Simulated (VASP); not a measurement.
# C (a cell with a defect) in VASP: further runs, part 2 of 2

VASP 6.6.1. Earlier steps stand in the parts before.

## 3. Single point, HSE06

File POSCAR:

```
C
1.0
    7.1076060000      0.0000000000      0.0000000000
    0.0000000000      7.1076060000      0.0000000000
    0.0000000000      0.0000000000      7.1076060000
C
62
Direct
    0.9997040000      0.9991420000      0.9994100000
    0.0001870000      0.9996110000      0.5003760000
    0.0001830000      0.5001020000      0.9998770000
    0.9996310000      0.4999110000      0.5001830000
    0.5006730000      0.9996090000      0.9998750000
    0.5004780000      0.9990770000      0.5001810000
    0.5004820000      0.4999090000      0.9993430000
    0.1254340000      0.1248670000      0.1251340000
    0.1249690000      0.1243980000      0.6241710000
    0.1249660000      0.6239000000      0.1246630000
    0.1254950000      0.6240980000      0.6243680000
    0.6244710000      0.1243880000      0.1246600000
    0.6246660000      0.1249380000      0.6243620000
    0.6246670000      0.6240910000      0.1252110000
    0.2507870000      0.2502270000      0.0002730000
    0.2519390000      0.2513820000      0.5020120000
    0.2494580000      0.7492950000      0.0004380000
    0.2528110000      0.7472340000      0.4990240000
    0.7498570000      0.2488810000      0.0004430000
    0.7478050000      0.2522400000      0.4990110000
    0.7486380000      0.7480660000      0.9989050000
    0.7560940000      0.7555510000      0.4919400000
    0.3765070000      0.3759360000      0.1256530000
    0.3690310000      0.3684890000      0.6325960000
    0.3752760000      0.8751150000      0.1241020000
    0.3773470000      0.8717580000      0.6255230000
    0.8756890000      0.3747090000      0.1240990000
    0.8723180000      0.3767830000      0.6255270000
    0.8743480000      0.8737820000      0.1242750000
    0.8731900000      0.8726350000      0.6225290000
    0.2507870000      0.0000050000      0.2504980000
    0.2494630000      0.0001740000      0.7495640000
    0.2519400000      0.5017490000      0.2516540000
    0.2528170000      0.4987600000      0.7474960000
    0.7498570000      0.0001730000      0.2491530000
    0.7486400000      0.9986390000      0.7483370000
    0.7477990000      0.4987390000      0.2525250000
    0.7560890000      0.4916680000      0.7558330000
    0.3765060000      0.1253790000      0.3762050000
    0.3752770000      0.1238390000      0.8753780000
    0.3689970000      0.6323310000      0.3687380000
    0.3773530000      0.6252540000      0.8720270000
    0.8756900000      0.1238260000      0.3749850000
    0.8743480000      0.1240080000      0.8740510000
    0.8723070000      0.6252550000      0.3770580000
    0.8731900000      0.6222590000      0.8729050000
    0.0005660000      0.2502210000      0.2504930000
    0.0007450000      0.2488920000      0.7495670000
    0.0007380000      0.7492970000      0.2491590000
    0.9991890000      0.7480720000      0.7483410000
    0.5023190000      0.2513690000      0.2516490000
    0.4993260000      0.2522680000      0.7474880000
    0.4993140000      0.7472210000      0.2525290000
    0.4922520000      0.7555360000      0.7557980000
    0.1259300000      0.3759420000      0.3762100000
    0.1244030000      0.3747150000      0.8753860000
    0.1244010000      0.8751220000      0.3749880000
    0.1245680000      0.8737860000      0.8740520000
    0.6329320000      0.3684310000      0.3687190000
    0.6258190000      0.3767750000      0.8720360000
    0.6258220000      0.8717660000      0.3770460000
    0.6228340000      0.8726350000      0.8729050000
```

File INCAR.step1:

```
SYSTEM = C
ALGO = Normal
EDIFF = 1E-5
ENCUT = 520
GGA = PE
GGA_COMPAT = .False.
ISIF = 2
ISMEAR = -1
LASPH = .True.
LCHARG = .False.
LREAL = Auto
LWAVE = .True.
NBANDS = 161
NELECT = 250.0
NELM = 120
PREC = Accurate
SIGMA = 0.05
```

File INCAR.step2:

```
SYSTEM = C
ALGO = Normal
EDIFF = 1E-6
ENCUT = 520
GGA = PE
GGA_COMPAT = .False.
HFSCREEN = 0.2079
ISIF = 2
ISMEAR = -1
ISTART = 1
LASPH = .True.
LCHARG = .False.
LHFCALC = .True.
LREAL = Auto
LWAVE = .False.
NBANDS = 161
NELECT = 250.0
NELM = 120
PREC = Accurate
PRECFOCK = Fast
SIGMA = 0.05
```

File KPOINTS:

```
k-points
0
Gamma
  1 1 1
  0 0 0
```

Potentials or basis: VASP PAW PBE potentials, release 64 (C).

Run with:

```bash
$ cat potpaw_PBE.64/C/POTCAR > POTCAR
$ cp INCAR.step1 INCAR
$ mpirun -np 1 vasp_gam > vasp.out
$ cp INCAR.step2 INCAR
$ mpirun -np 1 vasp_gam > vasp.out
```

Run time: 14 min. Hardware: 1 thread of Intel Xeon 8259CL, shared host; peak memory 0.48 GiB.

Results (log left out):

- Free energy: -618.6238 eV
- Largest force: 0.729 eV/Å

Forces on the atoms (eV/Å):
```
C    0.059  0.064  0.061
C    0.381  0.391 -0.096
C    0.388 -0.090  0.385
C    0.032  0.059  0.057
C   -0.100  0.389  0.389
C    0.052  0.042  0.055
C    0.053  0.061  0.041
C   -0.051 -0.048 -0.047
C   -0.393 -0.391  0.086
C   -0.394  0.087 -0.392
C   -0.035 -0.061 -0.060
C    0.084 -0.389 -0.391
C   -0.062 -0.033 -0.059
C   -0.062 -0.061 -0.035
C    0.074  0.070  0.073
C    0.515  0.514  0.036
C    0.105  0.012  0.014
C   -0.033  0.173  0.144
C    0.017  0.107  0.010
C    0.176 -0.034  0.150
C    0.012  0.015  0.202
C    0.352  0.353  0.046
C   -0.010 -0.013 -0.205
C   -0.359 -0.361 -0.050
C   -0.010 -0.101 -0.019
C   -0.170  0.032 -0.151
C   -0.101 -0.010 -0.017
C    0.033 -0.172 -0.151
C   -0.063 -0.065 -0.073
C   -0.503 -0.507 -0.035
C    0.073  0.076  0.069
C    0.104  0.012  0.015
C    0.511  0.029  0.513
C   -0.032  0.142  0.176
C    0.018  0.011  0.105
C    0.012  0.202  0.014
C    0.174  0.148 -0.034
C    0.356  0.046  0.349
C   -0.011 -0.209 -0.012
C   -0.008 -0.020 -0.098
C   -0.349 -0.045 -0.356
C   -0.172 -0.149  0.032
C   -0.100 -0.018 -0.008
C   -0.063 -0.073 -0.065
C    0.037 -0.151 -0.174
C   -0.504 -0.039 -0.504
C    0.071  0.070  0.071
C    0.010  0.104  0.014
C    0.013  0.015  0.106
C    0.200  0.017  0.016
C    0.035  0.514  0.513
C    0.143 -0.038  0.176
C    0.146  0.174 -0.034
C    0.049  0.354  0.352
C   -0.201 -0.016 -0.013
C   -0.016 -0.013 -0.103
C   -0.015 -0.105 -0.014
C   -0.073 -0.064 -0.064
C   -0.052 -0.358 -0.358
C   -0.151 -0.172  0.032
C   -0.153  0.030 -0.173
C   -0.035 -0.509 -0.509
```

Levels at points of the mesh, in eV from the Fermi level:
```tsv
k point	band 123	band 124	band 125	band 126	band 127	band 128
(0.00, 0.00, 0.00)	-2.96	-0.95	-0.95	0.95	0.95	2.95
```

Caveat: the k points lie up to 0.88 Å⁻¹ apart, too coarse for converged energies, forces and pressures; the cell carries a net charge on a neutralising background, which shifts energy and pressure; the cell is charged against a uniform background, so pressure and absolute levels hang on convention; the PAW data sets were made with another functional, which shifts forces and pressure a little.
